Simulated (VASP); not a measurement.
# GaP (rocksalt type) (Fm-3m) in VASP: a series of runs

The runs below take GaP (rocksalt type) through single point, with PBE.

All numbers are computed with VASP 6.6.1; they aren't measurements. Logs are shortened: lines on timing, memory, paths and dates and some standing lists are left out, and cuts for length are marked.

### 1 The cell of the first run

The structure is cubic, space group Fm-3m (No. 225). Conventional cell: a = 4.401 Å, b = 4.401 Å, c = 4.401 Å, α = 90.00°, β = 90.00°, γ = 90.00°. Ga (site symmetry m-3m) has 6 P at 2.20 Å within 2.9 Å. Within 2.9 Å of P (site symmetry m-3m) lie 6 Ga at 2.20 Å.

### 2 Single point, PBE (10.65 Å³/atom)

INCAR

```
PREC = Accurate
ENCUT = 500
EDIFF = 1E-6
ISMEAR = -1
SIGMA = 0.1
LREAL = False
LASPH = True
NELM = 120
ALGO = Normal
ISIF = 2
LWAVE = False
LCHARG = True
GGA = PE
LELF = True
LVHAR = True
NBANDS = 16
GGA_COMPAT = False
```

KPOINTS

```
regular mesh
0
Gamma
  16 16 16
```

POSCAR

```
GaP
1.0
    0.0000000000      2.2002576948      2.2002576948
    2.2002576948      0.0000000000      2.2002576948
    2.2002576948      2.2002576948      0.0000000000
Ga P
1 1
Direct
    0.0000000000      0.0000000000      0.0000000000
    0.5000000000      0.5000000000      0.5000000000
```

Potentials or basis: VASP PAW PBE potentials, release 64 (Ga_d, P).

Launch:

```
$ cat potpaw_PBE.64/Ga_d/POTCAR potpaw_PBE.64/P/POTCAR > POTCAR
$ mpirun -np 1 vasp_std > vasp.out
```

OUTCAR:

```text
PREC = Accurate
   ENCUT = 500
   EDIFF = 1E-6
   ISMEAR = -1
   LREAL = False
   LASPH = True
   NELM = 120
   ISIF = 2
   GGA = PE

 ion  position               nearest neighbor table
   1  0.000  0.000  0.000-   2 2.20   2 2.20   2 2.20   2 2.20   2 2.20   2 2.20
   2  0.500  0.500  0.500-   1 2.20   1 2.20   1 2.20   1 2.20   1 2.20   1 2.20

  LATTYP: Found a face centered cubic cell.
 ALAT       =     4.4005153896

  Lattice vectors:

 A1 = (   0.0000000000,   2.2002576948,   2.2002576948)
 A2 = (   2.2002576948,   0.0000000000,   2.2002576948)
 A3 = (   2.2002576948,   2.2002576948,   0.0000000000)

Analysis of symmetry for initial positions (statically):
=====================================================================
 Subroutine PRICEL returns:
 Original cell was already a primitive cell.

 Routine SETGRP: Setting up the symmetry group for a
 face centered cubic supercell.

 Subroutine GETGRP returns: Found 48 space group operations
 (whereof 48 operations were pure point group operations)
 out of a pool of 48 trial point group operations.

The static configuration has the point symmetry O_h .

Analysis of symmetry for dynamics (positions and initial velocities):
=====================================================================
 Subroutine PRICEL returns:
 Original cell was already a primitive cell.

 Routine SETGRP: Setting up the symmetry group for a
 face centered cubic supercell.

 Subroutine GETGRP returns: Found 48 space group operations
 (whereof 48 operations were pure point group operations)
 out of a pool of 48 trial point group operations.

The dynamic configuration has the point symmetry O_h .

 Subroutine INISYM returns: Found 48 space group operations
 (whereof 48 operations are pure point group operations),
 and found     1 'primitive' translations

----------------------------------------------------------------------------------------

                                     Primitive cell

  volume of cell :      21.3035

  direct lattice vectors                    reciprocal lattice vectors
     0.000000000  2.200257695  2.200257695    -0.227246109  0.227246109  0.227246109
     2.200257695  0.000000000  2.200257695     0.227246109 -0.227246109  0.227246109
     2.200257695  2.200257695  0.000000000     0.227246109  0.227246109 -0.227246109

  length of vectors
[... 80 lines left out ...]
   ENCUT  =  500.0 eV  36.75 Ry    6.06 a.u.   5.67  5.67  5.67*2*pi/ulx,y,z
   NELM   =    120;   NELMIN=  2; NELMDL= -5     # of ELM steps
   EDIFF  = 0.1E-05   stopping-criterion for ELM
   LREAL  =      F    real-space projection
   EDIFFG = 0.1E-04   stopping-criterion for IOM
   NSW    =      0    number of steps for IOM
   IBRION =     -1    ionic relax: 0-MD 1-quasi-New 2-CG
   NFREE  =      0    steps in history (QN), initial steepest desc. (CG)
   ISIF   =      2    stress and relaxation
   ISYM   =      2    0-nonsym 1-usesym 2-fastsym
   POTIM  = 0.5000    time-step for ionic-motion
   TEBEG  =    0.0;   TEEND  =   0.0 temperature during run
   PSTRESS=    0.0 pullay stress
   NELECT =      18.0000    total number of electrons
   NUPDOWN=      -1.0000    fix difference up-down
   EMIN   =  10.00;   EMAX   =-10.00  energy-range for DOS
   EFERMI =   0.00;   METHOD = LEGACY
   ISMEAR =    -1;   SIGMA  =   0.10  broadening in eV -4-tet -1-fermi 0-gaus
   EFERMI_NEDOS =   21; number of points for ismear=-14 and -15
   IALGO  =     38    algorithm
   IMIX   =      4    mixing-type and parameters
     AMIX     =   0.40;   BMIX     =  1.00
     AMIX_MAG =   1.60;   BMIX_MAG =  1.00
  volume/ion in A,a.u.               =      10.65        71.88
  Fermi-wavevector in a.u.,A,eV,Ry     =   1.547683  2.924698 32.590359  2.395324
  Thomas-Fermi vector in A             =   2.652742
   LORBIT       =      0    0 simple, 1 ext, 2 COOP (PROOUT), +10 PAW based schemes
   GGA     = PE    functional components
   LHFCALC =     F    Hartree Fock is set to
   AEXX    =    0.0000 exact exchange contribution
   IVDW    =     0    specifies the selected vdW correction
   LEPSILON=     F    determine dielectric tensor
   LRPA    =     F    only Hartree local field effects (RPA)
 non-spin polarized calculation
  energy-cutoff  :      500.00
  volume of cell :       21.30
 maximum number of plane-waves:       560
   NGX = 11   NGY = 11   NGZ = 11

 number of electron      18.0000001 magnetization

 Free energy of the ion-electron system (eV)
  ---------------------------------------------------
  ext. energy  EPLUGINS =         0.00000000
  ---------------------------------------------------
  free energy    TOTEN  =        -5.10018963 eV

  energy without entropy =       -5.07779266  energy(sigma->0) =       -5.08899114

 E-fermi :  13.4380     XC(G=0): -13.4080

 val. band max:       13.4335748025   @ k =  -0.4375   0.0625   0.0000
 cond. band min:      13.4504855211   @ k =   0.3125   0.0625   0.0000
 fundamental gap:      0.0169107186
 Fermi energy:        13.4379809940

 k-point     1 :       0.0000    0.0000    0.0000
  band No.  band energies     occupation
      1      -5.0060      2.00000
      2      -2.6241      2.00000
      3      -2.6241      2.00000
      4      -2.5622      2.00000
      5      -2.5622      2.00000
      6      -2.5622      2.00000
[... 433 lines left out ...]
      3      -2.6294      2.00000
      4      -2.5706      2.00000
      5      -2.5492      2.00000
      6      -2.5398      2.00000
[... 8 lines left out ...]
     15      23.1003      0.00000
     16      25.1521      0.00000

 [... further k-points ...]

------------------------ aborting loop because EDIFF is reached ----------------------------------------

  FORCE on cell =-STRESS in cart. coord.  units (eV):
  Direction    XX          YY          ZZ          XY          YZ          ZX
  --------------------------------------------------------------------------------------
  -------------------------------------------------------------------------------------
  Total       16.1325240     16.1325240     16.1325240      0.0000000      0.0000000     -0.0000000
  in kB     1213.2834179   1213.2834179   1213.2834179      0.0000000      0.0000000     -0.0000000
  external PRESSURE =    1213.2834179 kB  Pullay stress =       0.0000000 kB

 VOLUME and BASIS-vectors are now :
 -----------------------------------------------------------------------------
  energy-cutoff  :      500.00
  volume of cell :       21.30
      direct lattice vectors                 reciprocal lattice vectors
     0.000000000  2.200257695  2.200257695    -0.227246109  0.227246109  0.227246109
     2.200257695  0.000000000  2.200257695     0.227246109 -0.227246109  0.227246109
     2.200257695  2.200257695  0.000000000     0.227246109  0.227246109 -0.227246109

 POSITION                                       TOTAL-FORCE (eV/Angst)
 -----------------------------------------------------------------------------------
      0.00000      0.00000      0.00000        -0.000000     -0.000000      0.000000
      2.20026      2.20026      2.20026         0.000000      0.000000     -0.000000
 -----------------------------------------------------------------------------------
    total drift:                                0.000000     -0.000000     -0.000000

  FREE ENERGIE OF THE ION-ELECTRON SYSTEM (eV)
  ---------------------------------------------------
  free  energy   TOTEN  =        -5.1001896321 eV

  energy  without entropy=       -5.0777926565  energy(sigma->0) =       -5.08899114
```

Run time: 17 s. Hardware: 1 thread of Intel Xeon 8259CL, shared host; peak memory 0.17 GiB.

What came out:

```yaml
Free_energy: -5.1002 eV
Pressure: 121.3 GPa
Band_gap_on_the_k_mesh: zero (bands 9 and 10 overlap by 3.33 eV)
```

Caveat: the cell stands under pressure.

### 3 Single point, PBE

This run uses another cell than the first one, of 10.68 Å³/atom.

INCAR

```
PREC = Accurate ; ENCUT = 500
EDIFF = 1E-6 ; ISMEAR = -1
SIGMA = 0.1 ; LREAL = False
LASPH = True ; NELM = 120
ALGO = Normal ; ISIF = 2
LWAVE = False ; LCHARG = True
GGA = PE ; LELF = True
LVHAR = True ; NBANDS = 16
GGA_COMPAT = False
```

KPOINTS is that of step 2.

POSCAR

```
GaP
1.0
    0.0000000000      2.2025155261      2.2025155261
    2.2025155261      0.0000000000      2.2025155261
    2.2025155261      2.2025155261      0.0000000000
Ga P
1 1
Direct
    0.0000000000      0.0000000000      0.0000000000
    0.5000000000      0.5000000000      0.5000000000
```

Potentials or basis: VASP PAW PBE potentials, release 64 (Ga_d, P).

Launch:

```
$ cat potpaw_PBE.64/Ga_d/POTCAR potpaw_PBE.64/P/POTCAR > POTCAR
$ mpirun -np 1 vasp_std > vasp.out
```

Wall time 18 s (1 thread of Intel Xeon 8259CL, shared host); peak memory 0.17 GiB.

Results (log left out):

```yaml
Free_energy: -5.1496 eV
Pressure: 119.8 GPa
Band_gap_on_the_k_mesh: zero (bands 9 and 10 overlap by 3.33 eV)
```

Levels at points of the mesh, in eV from the Fermi level:
```
           k point  band 7  band 8  band 9  band 10  band 11  band 12
(0.00, 0.00, 0.00)   -0.16   -0.16   -0.16     6.51     6.51     6.51
(0.50, 0.00, 0.00)  -11.36    0.22    0.22     2.26     2.26     3.69
(0.50, 0.50, 0.00)  -10.03   -4.81   -4.81    -2.51     1.39    14.97
```

Caveat: the cell stands under pressure.

### 4 Single point, PBE

This run uses another cell than the first one, of 10.68 Å³/atom.

INCAR

```
SYSTEM = GaP
ALGO     = Normal         ! electronic algorithm
EDIFF    = 1E-6           ! SCF threshold, eV
ENCUT    = 500            ! plane-wave cutoff, eV
GGA      = PE             ! functional
GGA_COMPAT= .FALSE.      
ISIF     = 2              ! what is computed and relaxed
ISMEAR   = -1             ! smearing method
LASPH    = .TRUE.         ! aspherical terms in the spheres
LCHARG   = .TRUE.         ! write CHGCAR
LELF     = .TRUE.         ! ELF
LREAL    = .FALSE.        ! projectors in reciprocal space
LVHAR    = .TRUE.       
LWAVE    = .FALSE.        ! write WAVECAR
NBANDS   = 16             ! bands
NELM     = 120            ! most SCF steps
PREC     = Accurate       ! precision mode
SIGMA    = 0.1            ! smearing width, eV
```

KPOINTS

```
k-points
0
G
  16 16 16
  0 0 0
```

POSCAR

```
GaP
1.0
    0.0000000000      2.2023944753      2.2023944753
    2.2023944753      0.0000000000      2.2023944753
    2.2023944753      2.2023944753      0.0000000000
Ga P
1 1
Direct
    0.0000000000      0.0000000000      0.0000000000
    0.5000000000      0.5000000000      0.5000000000
```

Launch:

```
$ cat potpaw_PBE.64/Ga_d/POTCAR potpaw_PBE.64/P/POTCAR > POTCAR
$ mpirun -np 1 vasp_std > vasp.out
```

Wall time 18 s (1 thread of Intel Xeon 8259CL, shared host); peak memory 0.17 GiB.

The run converged. Its results:

* Free energy: -5.1470 eV
* Pressure: 119.8 GPa
* Band gap on the k mesh: zero (bands 9 and 10 overlap by 3.33 eV)

Levels at points of the mesh, in eV from the Fermi level:
```csv
k point,band 5,band 6,band 7,band 8,band 9,band 10,band 11,band 12,band 13,band 14
"(0.00, 0.00, 0.00)",-15.99,-15.99,-0.16,-0.16,-0.16,6.51,6.51,6.51,7.88,10.63
"(0.50, 0.00, 0.00)",-15.77,-13.66,-11.36,0.22,0.22,2.26,2.26,3.69,8.59,14.08
"(0.50, 0.50, 0.00)",-15.70,-10.67,-10.03,-4.81,-4.81,-2.51,1.39,14.97,16.30,16.30
```

Caveat: the cell stands under pressure.

### 5 Single point, PBE

This run uses another cell than the first one, of 17.18 Å³/atom.

INCAR

```
ALGO = Normal
EDIFF = 1E-6
ENCUT = 500
GGA = PE
GGA_COMPAT = F
ISIF = 2
ISMEAR = -1
LASPH = T
LCHARG = F
LREAL = F
LWAVE = F
NBANDS = 16
NELM = 120
PREC = Accurate
SIGMA = 0.1
```

KPOINTS

```
k-points
0
Gamma
  15 15 15
```

POSCAR

```
GaP
1.0
    0.0000000000      2.5803363392      2.5803363392
    2.5803363392      0.0000000000      2.5803363392
    2.5803363392      2.5803363392      0.0000000000
Ga P
1 1
Direct
    0.0000000000      0.0000000000      0.0000000000
    0.5000000000      0.5000000000      0.5000000000
```

Launch:

```
$ cat potpaw_PBE.64/Ga_d/POTCAR potpaw_PBE.64/P/POTCAR > POTCAR
$ mpirun -np 1 vasp_std > vasp.out
```

Wall time 36 s (1 thread of Intel Xeon 8259CL, shared host); peak memory 0.2 GiB.

It converged, with:

| Item | Value |
| --- | --- |
| Free energy | -8.3305 eV |
| Pressure | 0.0 GPa |
| Band gap on the k mesh | zero (bands 9 and 10 overlap by 3.15 eV) |

Levels at points of the mesh, in eV from the Fermi level:
| k point | band 7 | band 8 | band 9 | band 10 | band 11 | band 12 |
| --- | --- | --- | --- | --- | --- | --- |
| (0.00, 0.00, 0.00) | -0.02 | -0.02 | -0.02 | 1.40 | 7.07 | 7.07 |

### 6 The runs side by side

| cell | k mesh | gap on the mesh (eV) | pressure (GPa) |
| --- | --- | --- | --- |
| a = 3.112 Å, angles 60.0°, 2 atoms | 16 × 16 × 16 | none | 121.3 |
| a = 3.115 Å, angles 60.0°, 2 atoms | 16 × 16 × 16 | none | 119.8 |
| a = 3.649 Å, angles 60.0°, 2 atoms | 15 × 15 × 15 | none | 0.0 |

Alike in all rows: task single point; level PBE; potentials or basis VASP PAW PBE potentials, release 64 (Ga_d, P); no spin polarisation; cutoff (eV) 500; smearing fermi-dirac 0.1 eV.

Caveats: the cell stands under pressure (at least some runs).

Absolute energies hang on the potentials; compare differences alone.

The gap in the log of VASP goes by the Fermi energy; the results here count the filled bands.